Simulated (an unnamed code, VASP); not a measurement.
**Two plane-wave programs on Al16Cu**

```xyz
17
Lattice="5.6315 0.0000 0.0000 0.0000 7.9641 0.0000 0.0000 0.0000 21.3289" Properties=species:S:1:pos:R:3 pbc="T T T"
Al    1.4079    1.9910    4.0000
Al    1.4079    5.9731    4.0000
Al    4.2236    1.9910    4.0000
Al    4.2236    5.9731    4.0000
Al    0.0000    0.0000    5.4079
Al    0.0000    3.9820    5.4079
Al    2.8157    0.0000    5.4079
Al    2.8157    3.9820    5.4079
Al    1.4079    1.9910    6.8798
Al    1.4079    5.9731    6.8798
Al    4.2236    1.9910    6.8798
Al    4.2236    5.9731    6.8798
Al    0.0000    0.0000    8.2289
Al    0.0000    3.9820    8.2289
Al    2.8157    0.0000    8.2289
Al    2.8157    3.9820    8.2289
Cu    0.0000    1.9910   10.7289
```

Alike in both runs: task single point; functional PBE; dispersion D3(BJ); k mesh 5 × 4 × 1; occupations gaussian, width 0.1 eV; no spin polarisation.

|  | VASP | unnamed code |
| --- | --- | --- |
| version | VASP 6.6.1 | unnamed code |
| potentials or method | VASP PAW PBE potentials, release 64 (Al, Cu) | scalar-relativistic, plane waves, PAW |
| plane-wave cutoff (eV) | 520 | 420 |
| valence electrons in the cell | 59 | 67 |

VASP gave:

- gap on the k mesh at the Fermi level (eV): none
- rms of the force components (eV/Å): 0.238
- work function, face that differs most (eV): 4.20

**Question.** Which values does the unnamed code return?

**Answer.** gap on the k mesh at the Fermi level (eV): none; rms of the force components (eV/Å): 0.239; work function, face that differs most (eV): 4.20.

Atom by atom the forces differ by 0.002 eV/Å (rms over components). A gap of «none» marks a metal or a gap that the smearing closes. VASP's potentials hold 59 valence electrons a cell and the unnamed code's 67, so a difference there can come from the potentials and not from the codes.

Cost of the runs:

|  | VASP | unnamed code |
| --- | --- | --- |
| wall time | not given | 46 s |
| run on | 1 core | 1 thread |
| processor | Intel Xeon Platinum 8488C (Sapphire Rapids) | Arm Neoverse V2 |
| launch command | `mpirun -np 1 vasp_std > vasp.out` | `dft run input.yaml --threads 1 --pin off --max-ram 3072MiB --backend cpu --events-out ev --progress --plain --runs-dir out` |

Each time is that of a single run on a shared host, so it is rough. A run may also have computed things that aren't shown. The unnamed code was a development build.
